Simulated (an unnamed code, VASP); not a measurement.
**One calculation of NaMgBr3, two programs**

The input POSCAR:

```
NaMgBr3
1.0
    5.2688032125      0.0000000000      0.0000000000
    0.0000000000      5.2688032125      0.0000000000
    0.0000000000      0.0000000000      5.2688032125
Na Mg Br
1 1 3
Direct
    0.0000000000      0.0000000000      0.0000000000
    0.5000000000      0.5000000000      0.5000000000
    0.5000000000      0.5000000000      0.0000000000
    0.5000000000      0.0000000000      0.5000000000
    0.0000000000      0.5000000000      0.5000000000
```

INCAR.step1

```
PREC = Accurate ; ENCUT = 520
ISMEAR = 0 ; SIGMA = 0.01
LREAL = F ; LASPH = T
NELM = 100 ; NBANDS = 23
GGA = PE ; ALGO = Normal
EDIFF = 1E-4 ; LWAVE = T
LCHARG = F
```

INCAR.step2

```
PREC = Accurate ; ENCUT = 520
EDIFF = 1E-6 ; ISMEAR = 0
SIGMA = 0.01 ; LREAL = F
LASPH = T ; NELM = 100
ALGO = Normal ; ISIF = 2
LWAVE = F ; LCHARG = F
METAGGA = R2SCAN ; LMIXTAU = T
NBANDS = 23 ; ISTART = 1
```

File KPOINTS:

```
regular mesh
0
Gamma
  4 4 4
```

Input for the unnamed code:

```yaml
crystal:
  lattice:
    - [5.2688032125, 0.0, 0.0]
    - [0.0, 5.2688032125, 0.0]
    - [0.0, 0.0, 5.2688032125]
  atoms:
    - { symbol: Na, position: [0.0, 0.0, 0.0] }
    - { symbol: Mg, position: [0.5, 0.5, 0.5] }
    - { symbol: Br, position: [0.5, 0.5, 0.0] }
    - { symbol: Br, position: [0.5, 0.0, 0.5] }
    - { symbol: Br, position: [0.0, 0.5, 0.5] }
kpoints:
  mp_grid: { grid: [4, 4, 4] }
hamiltonian:
  xc: r2scan
scf:
  occupations: { method: fixed }
  n_extra_bands: 5
output:
  forces: true
  stress: true
  eigenvalues: true
```

Alike in both runs: task single point; functional r2SCAN; k mesh 4 × 4 × 4; no spin polarisation.

|  | VASP | unnamed code |
| --- | --- | --- |
| version | VASP 6.6.1 | unnamed code |
| potentials or method | VASP PAW PBE potentials, release 64 (Na_pv, Mg, Br) | plane waves, PAW |
| plane-wave cutoff (eV) | 520 | 500 |
| occupations | gaussian, width 0.01 eV | fixed |
| valence electrons in the cell | 30 | 40 |

The unnamed code gave:

```
gap on the k mesh at the Fermi level (eV) : 3.67
pressure (GPa)                            : 0.0
```

**Question.** Estimate VASP's values.

**Answer.** gap on the k mesh at the Fermi level (eV): 3.63; pressure (GPa): -0.1.

VASP's potentials were made for PBE, not for r2SCAN. VASP's potentials hold 30 valence electrons a cell and the unnamed code's 40, so a difference there can come from the potentials and not from the codes.

Cost of the runs:

|  | unnamed code | VASP |
| --- | --- | --- |
| wall time | 3.6 s | not given |
| run on | 2 threads | 1 core |
| processor | Arm Neoverse V1 | Intel Xeon Platinum 8488C (Sapphire Rapids) |
| launch command | `dft run input.yaml --threads 2 --pin off --max-ram 3686MiB --backend cpu --events-out ev --progress --plain --runs-dir out` | `mpirun -np 1 vasp_std > vasp.out` |

Each time is that of a single run on a host shared with other jobs, which can slow it. A run may also have computed things that aren't shown. The unnamed code was a development build. These times show the scale of the cost.
